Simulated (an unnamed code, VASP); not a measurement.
Two plane-wave programs on WC

```
C W
1.0
     5.66533    0.00000    0.00000
     0.00000    5.80381    0.00000
     0.00000    0.00000   23.86396
C W
12 12
Cartesian
  1.4163 0.0000 8.0000
  1.4163 2.9019 8.0000
  4.2490 0.0000 8.0000
  4.2490 2.9019 8.0000
  1.4163 4.3529 10.5131
  1.4163 1.4510 10.5131
  4.2490 4.3529 10.5131
  4.2490 1.4510 10.5131
  1.4242 2.9002 13.0481
  1.4073 -0.0021 13.0482
  4.2391 2.9005 13.0487
  4.2586 -0.0026 13.0497
  0.0000 4.3529 8.8377
  0.0000 1.4510 8.8377
  2.8327 4.3529 8.8377
  2.8327 1.4510 8.8377
  -0.0001 2.9013 11.3664
  0.0009 -0.0013 11.3482
  2.8322 2.9013 11.3482
  2.8326 -0.0005 11.3668
  -0.0002 1.4569 13.8400
  0.0002 4.3417 13.8411
  2.8312 1.4421 13.8423
  2.8311 4.3591 13.8418
```

Alike in both runs: task single point; functional PBE; dispersion D3(BJ); k mesh 4 × 3 × 1; occupations gaussian, width 0.1 eV; no spin polarisation.

```csv
,VASP,unnamed code
version,VASP 6.6.1,unnamed code
potentials or method,"VASP PAW PBE potentials, release 64 (C, W_sv)","scalar-relativistic, plane waves, PAW"
plane-wave cutoff (eV),520,420
valence electrons in the cell,216,216
```

VASP gave:

* gap on the k mesh at the Fermi level (eV): none
* rms of the force components (eV/Å): 0.846
* work function, face that differs most (eV): 5.91

What did the unnamed code give for the same quantities?

gap on the k mesh at the Fermi level (eV): none; rms of the force components (eV/Å): 0.853; work function, face that differs most (eV): 5.91.

A gap of «none» marks a metal or a gap that the smearing closes.

The k mesh is coarse, so the values compare programs but aren't converged. Neither program's run includes spin-orbit coupling.

Run times:

- unnamed code: 27 s of wall time on 4 threads of an Arm Neoverse V1, started by `dft run input.yaml --threads 4 --pin off --max-ram 10240MiB --backend cpu --events-out ev --progress --plain --runs-dir out`.

Each run was timed once on a host shared with other jobs, which can slow it. A run may also have computed things that aren't shown. The unnamed code was a development build.
